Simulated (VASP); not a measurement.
**SnO2: single point with PBEsol**

The system is SnO2.

```
Sn O
1.0
     4.68909    0.00000    0.00000
     0.00000    4.68909    0.00000
     0.00000    0.00000    3.15774
Sn O
2 4
Direct
  0.00000 0.00000 0.00000
  0.50000 0.50000 0.50000
  0.21763 0.39497 0.00000
  0.28237 0.89497 0.50000
  0.78237 0.60503 0.00000
  0.71763 0.10503 0.50000
```

This cell differs from its parent crystal: atoms displaced along a vibrational mode, the cell strained.

| Quantity | Value |
| --- | --- |
| Program | VASP 6.6.1 |
| Task | single point |
| Functional | PBEsol |
| Potentials or basis | VASP PAW PBE potentials, release 64 (Sn_d, O) |
| Cutoff | 520 eV |
| k mesh | 6 × 6 × 8 |
| Occupations | gaussian, width 0.05 eV |
| Spin | no spin polarisation |

| Quantity | Value |
| --- | --- |
| Pressure | 0.3 GPa |
| Largest force | 2.273 eV/Å |
| Band gap on the k mesh | 0.68 eV (least direct gap 0.71 eV) |

Forces in eV/Å, atoms in the order of the input:
```
Sn   0.000  0.000  0.000
Sn   0.000  0.000  0.000
O    2.127 -0.801  0.000
O   -2.127 -0.801  0.000
O   -2.127  0.801  0.000
O    2.127  0.801  0.000
```

Stress tensor (GPa, compression positive):
```
 3.49  0.00  0.00
 0.00 -0.24  0.00
 0.00  0.00 -2.30
```

Levels at points of the mesh, in eV from the valence-band top:
```tsv
k point	band 24	band 25	band 26	band 27	band 28	band 29
(0.00, 0.00, 0.00)	-0.99	-0.34	-0.03	0.68	4.70	6.13
(0.50, 0.00, 0.00)	-1.44	-0.72	-0.72	3.04	3.04	5.61
(0.00, 0.50, 0.00)	-1.24	-0.54	-0.54	3.73	3.73	7.45
(0.50, 0.50, 0.00)	-1.75	-0.48	-0.48	4.20	4.20	6.03
(0.00, 0.00, 0.50)	-2.23	-0.15	-0.15	4.40	4.40	7.98
(0.50, 0.00, 0.50)	-1.80	-0.80	-0.80	4.99	4.99	7.32
(0.00, 0.50, 0.50)	-1.53	0.00	0.00	4.50	4.50	6.03
(0.50, 0.50, 0.50)	-1.80	-0.57	-0.57	4.03	4.03	8.02
```

It took 2.6 min on 1 thread of Intel(R) Xeon(R) Platinum 8259CL CPU @ 2.50GHz (Skylake/Cascade Lake), with other jobs on the host, peak memory 0.27 GiB.

Caveat: the cell differs from its parent crystal (atoms displaced along a vibrational mode, the cell strained); the stress differs along the axes, from -2 to 3 GPa; semilocal functionals underestimate gaps, and a narrow one can read as zero; the PAW data sets were made with another functional, which shifts forces and pressure a little; spin-orbit coupling is left out, which moves the levels of the heavy elements. A k mesh can miss the band edges.
